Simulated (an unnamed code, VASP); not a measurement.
# TiPt3: VASP beside the unnamed code

File INCAR:

```
  PREC = Accurate
  ENCUT = 570
  EDIFF = 1E-6
  ISMEAR = 0
  SIGMA = 0.1
  LREAL = F
  LASPH = T
  NELM = 120
  ALGO = Normal
  ISIF = 2
  LWAVE = F
  LCHARG = F
  GGA = PE
  NBANDS = 41
  GGA_COMPAT = F
```

File KPOINTS:

```
regular mesh
0
Gamma
  10 10 10
```

File POSCAR:

```
TiPt3
1.0
    3.9872777617      0.0000000000      0.0000000000
    0.0000000000      3.9872777617      0.0000000000
    0.0000000000      0.0000000000      3.9872777617
Ti Pt
1 3
Direct
    0.0000000000      0.0000000000      0.0000000000
    0.0000000000      0.5000000000      0.5000000000
    0.5000000000      0.0000000000      0.5000000000
    0.5000000000      0.5000000000      0.0000000000
```

Input for the unnamed code:

```yaml
crystal:
  lattice:
    - [3.9872777617, 0.0, 0.0]
    - [0.0, 3.9872777617, 0.0]
    - [0.0, 0.0, 3.9872777617]
  atoms:
    - { symbol: Ti, position: [0.0, 0.0, 0.0] }
    - { symbol: Pt, position: [0.0, 0.5, 0.5] }
    - { symbol: Pt, position: [0.5, 0.0, 0.5] }
    - { symbol: Pt, position: [0.5, 0.5, 0.0] }
basis:
  ecutwfc: 420
kpoints:
  mp_grid: { grid: [10, 10, 10] }
hamiltonian:
  xc: pbe
scf:
  occupations: { method: gaussian, width: 0.1 }
output:
  forces: true
  stress: true
  eigenvalues: true
```

Alike in both runs: task single point; functional PBE; k mesh 10 × 10 × 10; occupations gaussian, width 0.1 eV; no spin polarisation.

```csv
,VASP,unnamed code
version,VASP 6.6.1,unnamed code
potentials or method,"VASP PAW PBE potentials, release 64 (Ti_sv, Pt_sv_GW)","scalar-relativistic, plane waves, PAW"
plane-wave cutoff (eV),570,420
valence electrons in the cell,66,66
```

The unnamed code gave:

```
gap on the k mesh at the Fermi level (eV) : none
pressure (GPa)                            : -6.5
```

**Question.** Estimate VASP's values.

**Answer.** gap on the k mesh at the Fermi level (eV): none; pressure (GPa): -7.6.

A gap of «none» marks a metal or a gap that the smearing closes. With one functional, cell and mesh, what is left measures potentials, basis and numerics.

Spin-orbit coupling is off throughout.

Time and hardware:

|  | VASP | unnamed code |
| --- | --- | --- |
| wall time | not given | 6.5 s |
| run on | 1 core | 1 thread |
| processor | Intel Xeon Platinum 8259CL (Skylake/Cascade Lake) | Arm Neoverse V1 |
| launch command | `mpirun -np 1 vasp_std > vasp.out` | `dft run input.yaml --threads 1 --pin off --max-ram 2560MiB --backend cpu --events-out ev --progress --plain --runs-dir out` |

Each time is that of a single run on a shared host, so it is rough. A run may also have computed things that aren't shown. The unnamed code was a development build. These times show the scale of the cost.
